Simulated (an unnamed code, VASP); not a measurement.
**MgB2: VASP beside the unnamed code**

File INCAR:

```
PREC     = Accurate       # precision mode
ENCUT    = 520            # plane-wave cutoff, eV
EDIFF    = 1E-7           # SCF threshold, eV
ISMEAR   = -1             # smearing method
SIGMA    = 0.05           # smearing width, eV
LREAL    = False          # projectors in reciprocal space
LASPH    = True           # aspherical terms in the spheres
NELM     = 80             # most SCF steps
ALGO     = Normal         # electronic algorithm
ISIF     = 2              # what is computed and relaxed
LWAVE    = False          # write WAVECAR
LCHARG   = False          # write CHGCAR
GGA      = CA             # functional
NBANDS   = 11             # bands
```

Contents of KPOINTS:

```
regular mesh
0
Gamma
  15 15 12
```

POSCAR

```
MgB2
1.0
    3.0850007055     -0.0154250035     -0.0154250035
   -1.5558587977      2.6794014835     -0.0056459431
   -0.0176150000     -0.0176150000      3.5230000000
Mg B
1 2
Direct
    0.0000000000      0.0000000000      0.0000000000
    0.3333333333      0.6666666667      0.5000000000
    0.6666666667      0.3333333333      0.5000000000
```

Input for the unnamed code:

```yaml
crystal:
  lattice:
    - [3.0850007055, -0.0154250035, -0.0154250035]
    - [-1.5558587977, 2.6794014835, -0.0056459431]
    - [-0.017615, -0.017615, 3.523]
  atoms:
    - { symbol: Mg, position: [0.0, 0.0, 0.0] }
    - { symbol: B, position: [0.3333333333, 0.6666666667, 0.5] }
    - { symbol: B, position: [0.6666666667, 0.3333333333, 0.5] }
kpoints:
  mp_grid: { grid: [15, 15, 12] }
  band_path:
    path:
      - [0.0, 0.0, 0.0]
      - [0.0, 0.0, 0.5]
      - [-0.5, 0.5, 0.0]
      - [0.0, 0.0, 0.0]
      - [0.0, -0.5, 0.0]
      - [-0.5, 0.0, 0.5]
      - [0.0, 0.0, 0.0]
      - [-0.5, 0.0, 0.0]
      - [0.0, -0.5, 0.5]
    npoints: 5
scf:
  occupations: { method: fermi_dirac, width: 0.05 }
hamiltonian:
  xc: lda
  pseudopotentials: { kind: all_electron, lapw: { basis_error: 0.0005 } }
output:
  forces: true
  stress: true
  eigenvalues: true
```

Change from the starting cell: equal xy, yz and zx shear strains of -1 %.

Alike in both runs: task single point; functional LDA; k mesh 15 × 15 × 12; occupations fermi-dirac, width 0.05 eV; no spin polarisation.

|  | VASP | unnamed code |
| --- | --- | --- |
| version | VASP 6.6.1 | unnamed code |
| potentials or method | VASP PAW LDA potentials, release 64 (Mg, B), cutoff 520 eV | all-electron LAPW, scalar-relativistic |

|  | VASP | unnamed code | unnamed code less VASP |
| --- | --- | --- | --- |
| pressure (GPa) | -8.2 | -7.6 | +0.59 |
| traceless stress, the component that is largest in VASP (GPa) | 1.81 | 1.81 | -0.001 |
| rms of the force components (eV/Å) | 0.011 | 0.011 | -0.0002 |

LDA's correlation is that of Perdew and Zunger in VASP and of Perdew and Wang (1992) in the unnamed code. Atom by atom the forces differ by 0.000 eV/Å (rms over components). The unnamed code ran all-electron here, and VASP with PAW potentials.

Cost of the runs:

- unnamed code: 197 s of wall time on 1 thread of an Arm Neoverse V1, started by `dft run input.yaml --threads 1 --pin off --max-ram 4096MiB --backend cpu --events-out ev --progress --plain --runs-dir out`.

Each run was timed once on a host shared with other jobs, which can slow it. A time includes anything else that the run computed. The unnamed code was a development build. These times show the scale of the cost.
